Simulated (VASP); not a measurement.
# ZnS (P6_3/mmc) in VASP: a series of runs

The runs below take ZnS through relaxation of cell and atoms, single point, with PBEsol, LDA, PBE, r2SCAN, HSE06.

All numbers are computed with VASP 6.6.1; they aren't measurements. Logs are shortened: lines on timing, memory, paths and dates and some standing lists are left out, and cuts for length are marked.

### Step 1. The cell of the first run

Symmetry: P6_3/mmc, No. 194, hexagonal system. The conventional cell has a = 3.974 Å, b = 3.974 Å, c = 6.011 Å, α = 90.00°, β = 90.00°, γ = 120.00°. Within 3.1 Å of Zn (site symmetry -6m2) lie 5 S at 2.29 to 3.01 Å. S (site symmetry -6m2) has 5 Zn at 2.29 to 3.01 Å within 3.1 Å.

### Step 2. Relaxation of cell and atoms, PBEsol

Contents of INCAR:

```
  PREC = Accurate
  ENCUT = 600
  EDIFF = 1E-7
  ISMEAR = -1
  SIGMA = 0.02
  LREAL = F
  LASPH = T
  NELM = 80
  ALGO = Normal
  ISIF = 3
  LWAVE = F
  LCHARG = F
  GGA = PS
  IBRION = 2
  NSW = 80
  EDIFFG = -0.005
```

Contents of KPOINTS:

```
regular mesh
0
Gamma
  6 6 4
```

Contents of POSCAR:

```
ZnS
1.0
    3.9742907605      0.0000000000      0.0000000000
   -1.9871453803      3.4418367606      0.0000000000
    0.0000000000      0.0000000000      6.0111383431
Zn S
2 2
Direct
    0.3333333333      0.6666666667      0.2500000000
    0.6666666667      0.3333333333      0.7500000000
    0.6666666667      0.3333333333      0.2500000000
    0.3333333333      0.6666666667      0.7500000000
```

Potentials or basis: VASP PAW PBE potentials, release 64 (Zn, S).

On the command line:

```sh
> cat potpaw_PBE.64/Zn/POTCAR potpaw_PBE.64/S/POTCAR > POTCAR
> mpirun -np 1 vasp_std > vasp.out
```

OUTCAR:

```text
PREC = Accurate
   ENCUT = 600
   EDIFF = 1E-7
   ISMEAR = -1
   LREAL = F
   LASPH = T
   NELM = 80
   ISIF = 3
   GGA = PS
   IBRION = 2
   NSW = 80
   EDIFFG = -0.005

 ion  position               nearest neighbor table
   1  0.333  0.667  0.250-   3 2.29   3 2.29   3 2.29
   2  0.667  0.333  0.750-   4 2.29   4 2.29   4 2.29
   3  0.667  0.333  0.250-   1 2.29   1 2.29   1 2.29
   4  0.333  0.667  0.750-   2 2.29   2 2.29   2 2.29

  LATTYP: Found a hexagonal cell.
 ALAT       =     3.9742907605
 C/A-ratio  =     1.5125059301

  Lattice vectors:

 A1 = (   3.9742907605,   0.0000000000,   0.0000000000)
 A2 = (  -1.9871453803,   3.4418367606,   0.0000000000)
 A3 = (   0.0000000000,   0.0000000000,   6.0111383431)

Analysis of symmetry for initial positions (statically):
=====================================================================
 Subroutine PRICEL returns:
 Original cell was already a primitive cell.

 Routine SETGRP: Setting up the symmetry group for a
 hexagonal supercell.

 Subroutine GETGRP returns: Found 24 space group operations
 (whereof 12 operations were pure point group operations)
 out of a pool of 24 trial point group operations.

The static configuration has the point symmetry D_3d.
 The point group associated with its full space group is D_6h.

Analysis of symmetry for dynamics (positions and initial velocities):
=====================================================================
 Subroutine PRICEL returns:
 Original cell was already a primitive cell.

 Routine SETGRP: Setting up the symmetry group for a
 hexagonal supercell.

 Subroutine GETGRP returns: Found 24 space group operations
 (whereof 12 operations were pure point group operations)
 out of a pool of 24 trial point group operations.

The dynamic configuration has the point symmetry D_3d.
 The point group associated with its full space group is D_6h.

 Subroutine INISYM returns: Found 24 space group operations
 (whereof 12 operations are pure point group operations),
 and found     1 'primitive' translations

----------------------------------------------------------------------------------------

                                     Primitive cell

  volume of cell :      82.2255

  direct lattice vectors                    reciprocal lattice vectors
     3.974290761  0.000000000  0.000000000     0.251617222  0.145271271  0.000000000
    -1.987145380  3.441836761  0.000000000     0.000000000  0.290542542  0.000000000
     0.000000000  0.000000000  6.011138343     0.000000000  0.000000000  0.166357842

  length of vectors
     3.974290761  3.974290761  6.011138343     0.290542542  0.290542542  0.166357842

  position of ions in fractional coordinates (direct lattice)
[... 88 lines left out ...]
   TEBEG  =    0.0;   TEEND  =   0.0 temperature during run
   PSTRESS=    0.0 pullay stress
   NELECT =      36.0000    total number of electrons
   NUPDOWN=      -1.0000    fix difference up-down
   EMIN   =  10.00;   EMAX   =-10.00  energy-range for DOS
   EFERMI =   0.00;   METHOD = LEGACY
   ISMEAR =    -1;   SIGMA  =   0.02  broadening in eV -4-tet -1-fermi 0-gaus
   EFERMI_NEDOS =   21; number of points for ismear=-14 and -15
   IALGO  =     38    algorithm
   IMIX   =      4    mixing-type and parameters
     AMIX     =   0.40;   BMIX     =  1.00
     AMIX_MAG =   1.60;   BMIX_MAG =  1.00
  volume/ion in A,a.u.               =      20.56       138.72
  Fermi-wavevector in a.u.,A,eV,Ry     =   1.243102  2.349122 21.025120  1.545303
  Thomas-Fermi vector in A             =   2.377428
   LORBIT       =      0    0 simple, 1 ext, 2 COOP (PROOUT), +10 PAW based schemes
   GGA     = PS    functional components
   LHFCALC =     F    Hartree Fock is set to
   AEXX    =    0.0000 exact exchange contribution
   IVDW    =     0    specifies the selected vdW correction
   LEPSILON=     F    determine dielectric tensor
   LRPA    =     F    only Hartree local field effects (RPA)
 conjugate gradient relaxation of ions
 non-spin polarized calculation
  energy-cutoff  :      600.00
  volume of cell :       82.23
 maximum number of plane-waves:      2778
 NGX is ok and might be reduce to    32

--------------------------------------- Ionic step        1  -------------------------------------------

 number of electron      36.0000023 magnetization

 Free energy of the ion-electron system (eV)
  ---------------------------------------------------
  ext. energy  EPLUGINS =         0.00000000
  ---------------------------------------------------
  free energy    TOTEN  =       -14.43056380 eV

  energy without entropy =      -14.43056380  energy(sigma->0) =      -14.43056380

------------------------ aborting loop because EDIFF is reached ----------------------------------------

  FORCE on cell =-STRESS in cart. coord.  units (eV):
  Direction    XX          YY          ZZ          XY          YZ          ZX
  --------------------------------------------------------------------------------------
  -------------------------------------------------------------------------------------
  Total       -1.7334356     -1.7334356     -1.3589226      0.0000000     -0.0000000      0.0000000
  in kB      -33.7762681    -33.7762681    -26.4788235      0.0000000     -0.0000000      0.0000000
  external PRESSURE =     -31.3437866 kB  Pullay stress =       0.0000000 kB
[... 215 lines left out ...]
--------------------------------------- Ionic step        7  -------------------------------------------

 number of electron      36.0000014 magnetization

 E-fermi :   2.8716     XC(G=0): -10.0058

 val. band max:        2.4928757477   @ k =   0.0000   0.0000   0.0000
 cond. band min:       3.6369739888   @ k =   0.0000   0.0000   0.0000
 fundamental gap:      1.1440982411
 Fermi energy:         2.8716136404

 k-point     1 :       0.0000    0.0000    0.0000
  band No.  band energies     occupation
      1     -11.0045      2.00000
      2      -9.7712      2.00000
      3      -4.3584      2.00000
      4      -4.3584      2.00000
      5      -4.3186      2.00000
      6      -4.3186      2.00000
[... 589 lines left out ...]
--------------------------------------- Ionic step        9  -------------------------------------------

 number of electron      36.0000015 magnetization

 Free energy of the ion-electron system (eV)
  ---------------------------------------------------
  ext. energy  EPLUGINS =         0.00000000
  ---------------------------------------------------
  free energy    TOTEN  =       -14.48411993 eV

  energy without entropy =      -14.48411993  energy(sigma->0) =      -14.48411993

 E-fermi :   2.8495     XC(G=0):  -9.9900

 val. band max:        2.4652519102   @ k =   0.0000   0.0000   0.0000
 cond. band min:       3.5909167259   @ k =   0.0000   0.0000   0.0000
 fundamental gap:      1.1256648156
 Fermi energy:         2.8495346868

 k-point     1 :       0.0000    0.0000    0.0000
  band No.  band energies     occupation
      1     -11.0106      2.00000
      2      -9.7813      2.00000
      3      -4.3732      2.00000
      4      -4.3732      2.00000
      5      -4.3337      2.00000
      6      -4.3337      2.00000
[... 545 lines left out ...]
  FREE ENERGIE OF THE ION-ELECTRON SYSTEM (eV)
  ---------------------------------------------------
  free  energy   TOTEN  =       -14.4841199251 eV

  energy  without entropy=      -14.4841199251  energy(sigma->0) =      -14.48411993

 reached required accuracy - stopping structural energy minimisation
```

Run time: 1.8 min. Hardware: 1 thread of Intel Xeon 6975P-C (Granite Rapids), shared host; peak memory 0.23 GiB.

What came out:

```yaml
Free_energy: -14.4841 eV
Relaxed_volume: 19.19 Å³/atom
Relaxed_cell: a = 3.950 Å, b = 3.950 Å, c = 5.680 Å, α = 90.00°, β = 90.00°, γ = 120.00°
Space_group_after_relaxing_to_0.1_Å: P6_3/mmc (No. 194)
Energy_gained_by_relaxing: 13.4 meV/atom
Ionic_steps: 9
Pressure_after_relaxing: 0.0 GPa
Band_gap_on_the_k_mesh: 1.13 eV
```

The path:
```csv
step,energy change (eV),largest force (eV/Å),pressure (GPa),volume (Å³)
1,0.0000,0.0000,-3.13,82.23
2,-0.0295,0.0000,1.24,77.53
3,-0.0351,0.0000,-0.09,78.81
4,-0.0412,0.0000,-0.09,78.36
5,-0.0524,0.0000,0.17,76.97
6,-0.0532,0.0000,0.32,76.41
7,-0.0533,0.0000,0.31,76.49
8,-0.0528,0.0000,-0.47,77.16
9,-0.0536,0.0000,0.00,76.75
```

Final structure:
```
Zn S
1.0
     3.95007    0.00000    0.00000
    -1.97503    3.42086    0.00000
     0.00000    0.00000    5.67998
Zn S
2 2
Direct
  0.33333 0.66667 0.25000
  0.66667 0.33333 0.75000
  0.66667 0.33333 0.25000
  0.33333 0.66667 0.75000
```

Caveat: the PAW data sets were made with another functional, which shifts forces and pressure a little.

### Step 3. Relaxation of cell and atoms, LDA

Contents of INCAR:

```
SYSTEM = ZnS
PREC = Accurate ; ENCUT = 600
EDIFF = 1E-6 ; ISMEAR = -1
SIGMA = 0.02 ; LREAL = .FALSE.
LASPH = .TRUE. ; NELM = 100
ALGO = Normal ; ISIF = 3
LWAVE = .FALSE. ; LCHARG = .FALSE.
GGA = CA ; IBRION = 2
NSW = 80 ; EDIFFG = -0.005
```

Contents of KPOINTS:

```
regular mesh
0
G
  6 6 4
  0 0 0
```

POSCAR is that of step 2.

Potentials or basis: VASP PAW LDA potentials, release 64 (Zn, S).

On the command line:

```sh
> cat potpaw_LDA.64/Zn/POTCAR potpaw_LDA.64/S/POTCAR > POTCAR
> mpirun -np 1 vasp_std > vasp.out
```

It took 2.4 min on 1 thread of Intel Xeon 6975P-C (Granite Rapids), shared host; peak memory 0.2 GiB.

Results (log left out):

* Free energy: -15.6802 eV
* Relaxed volume: 18.54 Å³/atom
* Relaxed cell: a = 3.910 Å, b = 3.910 Å, c = 5.602 Å, α = 90.00°, β = 90.00°, γ = 120.00°
* Space group after relaxing (to 0.1 Å): P6_3/mmc (No. 194)
* Energy gained by relaxing: 34.2 meV/atom
* Ionic steps: 20
* Pressure after relaxing: 0.0 GPa
* Band gap on the k mesh: 1.06 eV

The path:
```csv
step,energy change (eV),largest force (eV/Å),pressure (GPa),volume (Å³)
1,0.0000,0.0000,-5.53,82.23
2,-0.0797,0.0000,2.98,74.06
3,-0.1066,0.0000,0.37,76.62
4,-0.1057,0.0000,-0.88,77.10
5,-0.1064,0.0000,-0.42,76.84
6,-0.1066,0.0000,-0.40,76.73
7,-0.1170,0.0000,-0.33,76.17
8,-0.1357,0.0000,0.07,74.44
9,-0.1365,0.0000,0.26,73.89
10,-0.1366,0.0000,0.28,73.99
11,-0.1366,0.0000,0.24,74.05
12,-0.1362,0.0000,-0.55,74.51
13,-0.1367,0.0000,0.07,74.24
14,-0.1367,0.0000,-0.09,74.27
15,-0.1367,0.0000,-0.05,74.25
16,-0.1367,0.0000,-0.05,74.25
17,-0.1367,0.0000,-0.04,74.24
18,-0.1367,0.0000,0.00,74.16
19,-0.1367,0.0000,0.08,74.14
20,-0.1367,0.0000,0.01,74.16
```

Final structure:
```xyz
4
Lattice="3.9099 0.0000 0.0000 -1.9549 3.3860 0.0000 0.0000 0.0000 5.6016" Properties=species:S:1:pos:R:3 pbc="T T T"
Zn    0.0000    2.2574    1.4004
Zn    1.9549    1.1287    4.2012
S     1.9549    1.1287    1.4004
S     0.0000    2.2574    4.2012
```

Levels at points of the mesh, in eV from the valence-band top:
| k point | band 16 | band 17 | band 18 | band 19 | band 20 | band 21 |
| --- | --- | --- | --- | --- | --- | --- |
| (0.00, 0.00, 0.00) | -0.46 | -0.46 | 0.00 | 1.06 | 2.01 | 5.34 |
| (0.50, 0.00, 0.00) | -3.02 | -1.70 | -1.48 | 2.12 | 4.11 | 5.52 |
| (0.00, 0.00, 0.50) | -0.96 | -0.96 | -0.96 | 2.65 | 2.65 | 5.69 |
| (0.50, 0.00, 0.50) | -2.45 | -0.77 | -0.77 | 3.49 | 3.49 | 4.33 |

### Step 4. Single point, PBE

Contents of INCAR:

```
PREC     = Accurate       # precision mode
ENCUT    = 520            # plane-wave cutoff, eV
EDIFF    = 1E-6           # SCF threshold, eV
ISMEAR   = -1             # smearing method
SIGMA    = 0.02           # smearing width, eV
LREAL    = False          # projectors in reciprocal space
LASPH    = True           # aspherical terms in the spheres
NELM     = 60             # most SCF steps
ALGO     = Normal         # electronic algorithm
ISIF     = 2              # what is computed and relaxed
LWAVE    = False          # write WAVECAR
LCHARG   = True           # write CHGCAR
GGA      = PE             # functional
LELF     = True           # ELF
LVHAR    = True         
NBANDS   = 26             # bands
```

Contents of KPOINTS:

```
regular mesh
0
Gamma
  12 12 6
```

POSCAR is that of step 3.

Potentials or basis: VASP PAW PBE potentials, release 64 (Zn, S).

On the command line:

```sh
> cat potpaw_PBE.64/Zn/POTCAR potpaw_PBE.64/S/POTCAR > POTCAR
> mpirun -np 1 vasp_std > vasp.out
```

Wall time 63 s (1 thread of Intel Xeon 6975P-C (Granite Rapids), shared host); peak memory 0.28 GiB.

Results (log left out):

```yaml
Free_energy: -13.0328 eV
Pressure: 0.2 GPa
Band_gap_on_the_k_mesh: 1.47 eV
```

Stress tensor (GPa, compression positive):
```
0.22 0.00 0.00
0.00 0.22 0.00
0.00 0.00 0.03
```

Levels at points of the mesh, in eV from the valence-band top:
```
           k point  band 15  band 16  band 17  band 18  band 19  band 20  band 21  band 22
(0.00, 0.00, 0.00)    -1.12    -0.44    -0.44     0.00     1.47     1.83     5.77     5.77
(0.50, 0.00, 0.00)    -2.60    -2.37    -1.63    -1.02     2.66     3.97     5.41     7.60
(0.00, 0.00, 0.50)    -0.79    -0.79    -0.79    -0.79     2.56     2.56     6.08     6.08
(0.50, 0.00, 0.50)    -2.14    -2.14    -0.73    -0.73     3.58     3.58     4.45     4.45
```

### Step 5. Single point, r2SCAN

This run uses another cell than the first one, of 19.83 Å³/atom.

Contents of POSCAR:

```
ZnS
1.0
    3.9463727994      0.0000000000      0.0000000000
   -1.9731863997      3.4176590971      0.0000000000
    0.0000000000      0.0000000000      5.8800537344
Zn S
2 2
Direct
    0.3333333333      0.6666666667      0.2500000000
    0.6666666667      0.3333333333      0.7500000000
    0.6666666667      0.3333333333      0.2500000000
    0.3333333333      0.6666666667      0.7500000000
```

Contents of INCAR.step1:

```
SYSTEM = ZnS
PREC = Accurate ; ENCUT = 520
ISMEAR = 0 ; SIGMA = 0.01
LREAL = .False. ; LASPH = .True.
NELM = 60 ; NBANDS = 26
GGA = PE ; ALGO = Normal
EDIFF = 1E-4 ; LWAVE = .True.
LCHARG = .False.
```

Contents of INCAR.step2:

```
SYSTEM = ZnS
PREC = Accurate ; ENCUT = 520
EDIFF = 1E-6 ; ISMEAR = 0
SIGMA = 0.01 ; LREAL = .False.
LASPH = .True. ; NELM = 60
ALGO = Normal ; ISIF = 2
LWAVE = .False. ; LCHARG = .False.
METAGGA = R2SCAN ; LMIXTAU = .True.
NBANDS = 26 ; ISTART = 1
```

Contents of KPOINTS:

```
regular mesh
0
Gamma
  12 12 4
  0 0 0
```

On the command line:

```sh
> cat potpaw_PBE.64/Zn/POTCAR potpaw_PBE.64/S/POTCAR > POTCAR
> cp INCAR.step1 INCAR
> mpirun -np 1 vasp_std > vasp.out
> cp INCAR.step2 INCAR
> mpirun -np 1 vasp_std > vasp.out
```

Run time: 4.2 min. Hardware: 1 thread of Intel Xeon 6975P-C (Granite Rapids), shared host; peak memory 0.26 GiB.

Results (log left out):

* Free energy: -37.0217 eV
* Pressure: 0.0 GPa
* Band gap on the k mesh: 1.95 eV

Levels at points of the mesh, in eV from the valence-band top:
| k point | band 15 | band 16 | band 17 | band 18 | band 19 | band 20 | band 21 | band 22 |
| --- | --- | --- | --- | --- | --- | --- | --- | --- |
| (0.00, 0.00, 0.00) | -1.21 | -0.43 | -0.43 | 0.00 | 1.95 | 2.57 | 6.16 | 6.16 |
| (0.50, 0.00, 0.00) | -2.80 | -2.59 | -1.68 | -1.16 | 2.95 | 4.60 | 5.88 | 8.54 |
| (0.00, 0.00, 0.50) | -0.82 | -0.82 | -0.82 | -0.82 | 3.20 | 3.20 | 6.49 | 6.49 |
| (0.50, 0.00, 0.50) | -2.27 | -2.27 | -0.77 | -0.77 | 4.04 | 4.04 | 4.96 | 4.96 |

Caveat: the PAW data sets were made with another functional, which shifts forces and pressure a little.

### Step 6. Single point, HSE06

This run uses another cell than the first one, of 20.19 Å³/atom.

Contents of POSCAR:

```
ZnS
1.0
    3.9696057637      0.0000000000      0.0000000000
   -1.9848028819      3.4377794344      0.0000000000
    0.0000000000      0.0000000000      5.9190326922
Zn S
2 2
Direct
    0.3333333333      0.6666666667      0.2500000000
    0.6666666667      0.3333333333      0.7500000000
    0.6666666667      0.3333333333      0.2500000000
    0.3333333333      0.6666666667      0.7500000000
```

Contents of INCAR.step1:

```
SYSTEM = ZnS
ALGO = Normal
EDIFF = 1E-5
ENCUT = 520
GGA = PE
ISIF = 2
ISMEAR = -1
KPAR = 4
LASPH = .TRUE.
LCHARG = .FALSE.
LREAL = .FALSE.
LWAVE = .TRUE.
NBANDS = 26
NELM = 60
PREC = Accurate
SIGMA = 0.02
```

Contents of INCAR.step2:

```
SYSTEM = ZnS
ALGO = Normal
EDIFF = 1E-7
ENCUT = 520
GGA = PE
HFSCREEN = 0.2079
ISIF = 2
ISMEAR = -1
ISTART = 1
KPAR = 4
LASPH = .TRUE.
LCHARG = .FALSE.
LHFCALC = .TRUE.
LREAL = .FALSE.
LWAVE = .FALSE.
NBANDS = 26
NELM = 60
PREC = Accurate
PRECFOCK = Normal
SIGMA = 0.02
```

Contents of KPOINTS:

```
k-points
0
G
  6 6 4
  0 0 0
```

Potentials or basis: VASP PAW PBE potentials, release 64 (Zn, S).

On the command line:

```sh
> cat potpaw_PBE.64/Zn/POTCAR potpaw_PBE.64/S/POTCAR > POTCAR
> cp INCAR.step1 INCAR
> mpirun -np 4 vasp_std > vasp.out
> cp INCAR.step2 INCAR
> mpirun -np 4 vasp_std > vasp.out
```

Wall time 44 min (4 MPI ranks of Intel Xeon 6975P-C (Granite Rapids), shared host); peak memory 0.35 GiB.

Results (log left out):

```yaml
Free_energy: -16.0684 eV
Pressure: 0.0 GPa
Band_gap_on_the_k_mesh: 2.57 eV
```

Stress tensor (GPa, compression positive):
```
 0.07  0.00  0.00
 0.00  0.07  0.00
 0.00  0.00 -0.01
```

Levels at points of the mesh, in eV from the valence-band top:
| k point | band 16 | band 17 | band 18 | band 19 | band 20 | band 21 |
| --- | --- | --- | --- | --- | --- | --- |
| (0.00, 0.00, 0.00) | -0.53 | -0.53 | 0.00 | 2.57 | 3.02 | 6.87 |
| (0.50, 0.00, 0.00) | -2.76 | -1.73 | -1.25 | 3.63 | 5.20 | 6.51 |
| (0.00, 0.00, 0.50) | -0.95 | -0.95 | -0.95 | 3.81 | 3.81 | 7.19 |
| (0.50, 0.00, 0.50) | -2.36 | -0.85 | -0.85 | 4.66 | 4.66 | 5.55 |

Caveat: the PAW data sets were made with another functional, which shifts forces and pressure a little.

### Step 7. The runs side by side

| task | level | potentials or basis | cell | k mesh | cutoff (eV) | smearing | grid for exact exchange (PRECFOCK) | share of exact exchange | screening parameter | gap on the mesh (eV) | pressure (GPa) | relaxed volume (Å³/atom) |
| --- | --- | --- | --- | --- | --- | --- | --- | --- | --- | --- | --- | --- |
| relaxation of cell and atoms | PBEsol | VASP PAW PBE potentials, release 64 (Zn, S) | relaxed from a = 3.974, b = 3.974, c = 6.011 Å, angles 90.0, 90.0, 120.0°, 4 atoms | 6 × 6 × 4 | 600 | fermi-dirac 0.02 eV | - | - | - | 1.13 | 0.0 | 19.19 |
| relaxation of cell and atoms | LDA | VASP PAW LDA potentials, release 64 (Zn, S) | relaxed from a = 3.974, b = 3.974, c = 6.011 Å, angles 90.0, 90.0, 120.0°, 4 atoms | 6 × 6 × 4 | 600 | fermi-dirac 0.02 eV | - | - | - | 1.06 | 0.0 | 18.54 |
| single point | PBE | VASP PAW PBE potentials, release 64 (Zn, S) | a = 3.974, b = 3.974, c = 6.011 Å, angles 90.0, 90.0, 120.0°, 4 atoms | 12 × 12 × 6 | 520 | fermi-dirac 0.02 eV | - | - | - | 1.47 | 0.2 | - |
| single point | r2SCAN | VASP PAW PBE potentials, release 64 (Zn, S) | a = 3.946, b = 3.946, c = 5.880 Å, angles 90.0, 90.0, 120.0°, 4 atoms | 12 × 12 × 4 | 520 | gaussian 0.01 eV | - | - | - | 1.95 | 0.0 | - |
| single point | HSE06 | VASP PAW PBE potentials, release 64 (Zn, S) | a = 3.970, b = 3.970, c = 5.919 Å, angles 90.0, 90.0, 120.0°, 4 atoms | 6 × 6 × 4 | 520 | fermi-dirac 0.02 eV | Normal | 0.25 | 0.2079 1/Å | 2.57 | 0.0 | - |

Alike in all rows: no spin polarisation.

Caveats: the PAW data sets were made with another functional, which shifts forces and pressure a little (at least some runs).

Total energies depend on the potentials used, so only differences within one code and one set of settings carry meaning.
